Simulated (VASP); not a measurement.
# Nd4S (Im-3m) in VASP: further runs, part 2 of 2

VASP 6.6.1. Earlier steps stand in the parts before.

**3. Single point, PBE**

This run uses another cell than the first one: it holds 10 atoms, not 5.

The input, INCAR:

```
SYSTEM = Nd4S
  ALGO = Normal
  EDIFF = 1E-6
  ENCUT = 500
  GGA = PE
  GGA_COMPAT = .False.
  ISIF = 2
  ISMEAR = 0
  LASPH = .True.
  LCHARG = .False.
  LMAXMIX = 6
  LREAL = .False.
  LWAVE = .False.
  NBANDS = 61
  NELM = 200
  PREC = Accurate
  SIGMA = 0.2
```

The input, KPOINTS:

```
k-points
0
Gamma
  4 4 2
  0 0 0
```

The input, POSCAR:

```
Nd4S
1.0
   -3.3974105339      3.3974105339      3.3974105339
    3.3974105339     -3.3974105339      3.3974105339
    6.7948210678      6.7948210678      0.0000000000
Nd S
8 2
Direct
    0.2500000000      0.2500000000      0.2500000000
    0.7500000000      0.7500000000      0.7500000000
    0.5000000000      0.0000000000      0.0000000000
    0.0000000000      0.5000000000      0.5000000000
    0.7500000000      0.7500000000      0.2500000000
    0.2500000000      0.2500000000      0.7500000000
    0.0000000000      0.5000000000      1.0000000000
    0.5000000000      0.0000000000      0.5000000000
    1.0000000000      0.0000000000      0.0000000000
    0.5000000000      0.5000000000      0.5000000000
```

Potentials or basis: VASP PAW PBE potentials, release 64 (Nd_3, S), 4f in core.

Command:

```sh
$ cat potpaw_PBE.64/Nd_3/POTCAR potpaw_PBE.64/S/POTCAR > POTCAR
$ mpirun -np 1 vasp_std > vasp.out
```

OUTCAR:

```text
SYSTEM = Nd4S
   EDIFF = 1E-6
   ENCUT = 500
   GGA = PE
   ISIF = 2
   ISMEAR = 0
   LASPH = .True.
   LREAL = .False.
   NELM = 200
   PREC = Accurate

 ion  position               nearest neighbor table
   1  0.250  0.250  0.250-   9 2.94  10 2.94   5 3.40   7 3.40   8 3.40   3 3.40   4 3.40   5 3.40

   2  0.750  0.750  0.750-   9 2.94  10 2.94   6 3.40   7 3.40   8 3.40   3 3.40   4 3.40   6 3.40

   3  0.500  0.000  0.000-   9 2.94   9 2.94   5 3.40   6 3.40   7 3.40   1 3.40   2 3.40   7 3.40
[... 11 lines left out ...]
   9  0.000  0.000  0.000-   1 2.94   2 2.94   3 2.94   5 2.94   6 2.94   7 2.94   7 2.94   3 2.94

  10  0.500  0.500  0.500-   1 2.94   2 2.94   4 2.94   5 2.94   6 2.94   8 2.94   8 2.94   4 2.94

  LATTYP: Found a base centered orthorhombic cell.
 ALAT       =     6.7948210678
 B/A-ratio  =     1.4142135624
 C/A-ratio  =     1.4142135624

  Lattice vectors:

 A1 = (  -3.3974105339,   3.3974105339,   3.3974105339)
 A2 = (   3.3974105339,  -3.3974105339,   3.3974105339)
 A3 = (   6.7948210678,   6.7948210678,   0.0000000000)

Analysis of symmetry for initial positions (statically):
=====================================================================
 Subroutine PRICEL returns following result:

  LATTYP: Found a body centered cubic cell.
 ALAT       =     6.7948210678

  Lattice vectors:

 A1 = (  -3.3974105339,   3.3974105339,  -3.3974105339)
 A2 = (  -3.3974105339,  -3.3974105339,   3.3974105339)
 A3 = (   3.3974105339,   3.3974105339,   3.3974105339)

   2 primitive cells build up your supercell.

 Routine SETGRP: Setting up the symmetry group for a
 base centered orthorhombic supercell.

 Subroutine GETGRP returns: Found  8 space group operations
 (whereof  8 operations were pure point group operations)
 out of a pool of  8 trial point group operations.

The static configuration has the point symmetry D_2h.

Analysis of symmetry for dynamics (positions and initial velocities):
[... 144 lines left out ...]
   IVDW    =     0    specifies the selected vdW correction
   LEPSILON=     F    determine dielectric tensor
   LRPA    =     F    only Hartree local field effects (RPA)
 non-spin polarized calculation
 Gauss-broadening in eV      SIGMA  =   0.20
  energy-cutoff  :      500.00
  volume of cell :      313.71
 maximum number of plane-waves:      7992
 NGX is ok and might be reduce to    48

 number of electron     100.0000000 magnetization

 Free energy of the ion-electron system (eV)
  ---------------------------------------------------
  ext. energy  EPLUGINS =         0.00000000
  ---------------------------------------------------
  free energy    TOTEN  =       -49.69449301 eV

  energy without entropy =      -49.38007282  energy(sigma->0) =      -49.53728291

 E-fermi :   3.9092     XC(G=0):  -9.6900

 val. band max:        3.8997926640   @ k =   0.5000   0.2500   0.0000
 cond. band min:       3.9176142546   @ k =   0.5000   0.2500   0.0000
 fundamental gap:      0.0178215906
 Fermi energy:         3.9092296667

 k-point     1 :       0.0000    0.0000    0.0000
  band No.  band energies     occupation
      1     -34.2711      2.00000
      2     -34.1716      2.00000
      3     -34.1658      2.00000
      4     -34.0706      2.00000
      5     -34.0692      2.00000
      6     -34.0667      2.00000
[... 885 lines left out ...]
     60       5.0066      0.00000
     61       5.5527      0.00000

------------------------ aborting loop because EDIFF is reached ----------------------------------------

  FORCE on cell =-STRESS in cart. coord.  units (eV):
  Direction    XX          YY          ZZ          XY          YZ          ZX
  --------------------------------------------------------------------------------------
  -------------------------------------------------------------------------------------
  Total        0.2375985      0.2375985      0.5727515     -0.1405370      0.0000000     -0.0000000
  in kB        1.2134452      1.2134452      2.9251136     -0.7177398      0.0000000     -0.0000000
  external PRESSURE =       1.7840013 kB  Pullay stress =       0.0000000 kB

 VOLUME and BASIS-vectors are now :
 -----------------------------------------------------------------------------
  energy-cutoff  :      500.00
  volume of cell :      313.71
      direct lattice vectors                 reciprocal lattice vectors
    -3.397410534  3.397410534  3.397410534    -0.073585455  0.073585455  0.147170910
     3.397410534 -3.397410534  3.397410534     0.073585455 -0.073585455  0.147170910
     6.794821068  6.794821068  0.000000000     0.073585455  0.073585455  0.000000000

 POSITION                                       TOTAL-FORCE (eV/Angst)
 -----------------------------------------------------------------------------------
      1.69871      1.69871      1.69871         0.000000      0.000000     -0.000000
      5.09612      5.09612      5.09612         0.000000      0.000000      0.000000
     -1.69871      1.69871      1.69871        -0.000000     -0.000000     -0.000000
      5.09612      1.69871      1.69871        -0.000000     -0.000000     -0.000000
      1.69871      1.69871      5.09612        -0.000000      0.000000      0.000000
      5.09612      5.09612      1.69871        -0.000000     -0.000000      0.000000
      1.69871     -1.69871      1.69871         0.000000      0.000000      0.000000
      1.69871      5.09612      1.69871         0.000000      0.000000      0.000000
      0.00000      0.00000      0.00000        -0.000000      0.000000     -0.000000
      3.39741      3.39741      3.39741        -0.000000      0.000000     -0.000000
 -----------------------------------------------------------------------------------
    total drift:                                0.000000      0.000000      0.000000

  FREE ENERGIE OF THE ION-ELECTRON SYSTEM (eV)
  ---------------------------------------------------
  free  energy   TOTEN  =       -49.6944930066 eV

  energy  without entropy=      -49.3800728203  energy(sigma->0) =      -49.53728291
```

Run time: 2.9 min. Hardware: 1 thread of Intel Xeon 6975P-C (Granite Rapids), shared host; peak memory 0.49 GiB.

What came out:

| Property | Result |
| --- | --- |
| Free energy | -49.6945 eV |
| Pressure | 0.2 GPa |
| Band gap on the k mesh | zero (bands 50 and 51 overlap by 0.52 eV) |

Caveat: spin-orbit coupling is left out, which moves the levels of the heavy elements; the 4f electrons are frozen in the core, so they carry no moment and show no levels; the run has no spin polarisation.
